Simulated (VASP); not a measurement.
Wanted: the native input for a VASP 6.6.1 run.

| Quantity | Value |
| --- | --- |
| Task | single point |
| Functional | r2SCAN |
| Potentials or basis | VASP PAW PBE potentials, release 64 (Rb_sv, Br) |
| Cutoff | 550 eV |
| k mesh | 6 × 6 × 6 |
| Occupations | gaussian, width 0.01 eV |
| Spin | no spin polarisation |
| Dipole correction | no |
| Further INCAR settings | ALGO = Normal; EDIFF = 1e-06; NBANDS = 15 |

Crystal: RbBr.

```
Rb Br
1.0
     0.00000    3.46083    3.46083
     3.46083    0.00000    3.46083
     3.46083    3.46083    0.00000
Rb Br
1 1
Cartesian
  0.0000 0.0000 0.0000
  3.4608 3.4608 3.4608
```

One way to write it, as run:

POSCAR

```
RbBr
1.0
    0.0000000000      3.4608320474      3.4608320474
    3.4608320474      0.0000000000      3.4608320474
    3.4608320474      3.4608320474      0.0000000000
Rb Br
1 1
Direct
    0.0000000000      0.0000000000      0.0000000000
    0.5000000000      0.5000000000      0.5000000000
```

INCAR.step1

```
PREC = Accurate
ENCUT = 550
ISMEAR = 0
SIGMA = 0.01
LREAL = F
LASPH = T
NELM = 120
NBANDS = 15
GGA = PE
ALGO = Normal
EDIFF = 1E-5
LWAVE = T
LCHARG = F
GGA_COMPAT = F
```

INCAR.step2

```
PREC = Accurate
ENCUT = 550
EDIFF = 1E-6
ISMEAR = 0
SIGMA = 0.01
LREAL = F
LASPH = T
NELM = 120
ALGO = Normal
ISIF = 2
LWAVE = F
LCHARG = F
METAGGA = R2SCAN
LMIXTAU = T
NBANDS = 15
ISTART = 1
GGA_COMPAT = F
```

KPOINTS

```
Automatic mesh
0
Gamma
  6 6 6
```

Potentials or basis: VASP PAW PBE potentials, release 64 (Rb_sv, Br).

Run with:

```sh
$ cat potpaw_PBE.64/Rb_sv/POTCAR potpaw_PBE.64/Br/POTCAR > POTCAR
$ cp INCAR.step1 INCAR
$ mpirun -np 1 vasp_std > vasp.out
$ cp INCAR.step2 INCAR
$ mpirun -np 1 vasp_std > vasp.out
```

Results of the run:

| Item | Value |
| --- | --- |
| Pressure | 0.0 GPa |
| Band gap on the k mesh | 4.89 eV |

Caveat: the PAW data sets were made with another functional, which shifts forces and pressure a little.

It took 100 s on 1 thread of AMD EPYC 7R13 Processor (Zen 3), with other jobs on the host, peak memory 0.23 GiB.
